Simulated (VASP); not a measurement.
Write the native input for VASP 6.6.1 that does the following.

```yaml
Task: single point
Functional: PBE
Potentials_or_basis: VASP PAW PBE potentials, release 64 (Zr_sv, Nb_sv, Se)
Cutoff: 500 eV
k_mesh: 4 × 4 × 4
Occupations: gaussian, width 0.1 eV
Spin: no spin polarisation
Dipole_correction: no
Further_INCAR_settings: ALGO = Normal; EDIFF = 1e-06; NBANDS = 30
```

The structure of ZrNbSe3 lies in POSCAR:

```
ZrNbSe3
1.0
    4.8050034200      0.0000000000      0.0000000000
    0.0000000000      4.8050034200      0.0000000000
    0.0000000000      0.0000000000      5.9471652000
Zr Nb Se
1 1 3
Direct
    0.0000000000      0.0000000000      0.5000000000
    0.5000000000      0.5000000000      0.0000000000
    0.0000000000      0.5000000000      0.6931440300
    0.5000000000      0.0000000000      0.3068559700
    0.0000000000      0.0000000000      0.0000000000
```

The cell was generated, and may not be a known phase.

One way to write it, as run:

INCAR

```
SYSTEM = ZrNbSe3
PREC = Accurate
ENCUT = 500
EDIFF = 1E-6
ISMEAR = 0
SIGMA = 0.1
LREAL = .FALSE.
LASPH = .TRUE.
NELM = 120
ALGO = Normal
ISIF = 2
LWAVE = .FALSE.
LCHARG = .TRUE.
GGA = PE
LELF = .TRUE.
LVHAR = .TRUE.
NBANDS = 30
GGA_COMPAT = .FALSE.
```

KPOINTS

```
Automatic mesh
0
G
  4 4 4
  0 0 0
```

Potentials or basis: VASP PAW PBE potentials, release 64 (Zr_sv, Nb_sv, Se).

Command:

```bash
$ cat potpaw_PBE.64/Zr_sv/POTCAR potpaw_PBE.64/Nb_sv/POTCAR potpaw_PBE.64/Se/POTCAR > POTCAR
$ mpirun -np 1 vasp_std > vasp.out
```

Results of the run:

```yaml
Pressure: -7.1 GPa
Largest_force: 0.185 eV/Å
Band_gap_on_the_k_mesh: zero (an odd number of electrons rules out a gap without spin polarisation)
```

Caveat: the cell stands under tension; an odd number of electrons without spin polarisation forces a metal; a magnetic or distorted state may lie lower.

Wall time 86 s on 1 thread of Intel Xeon 8481C (shared host), peak memory 0.27 GiB.
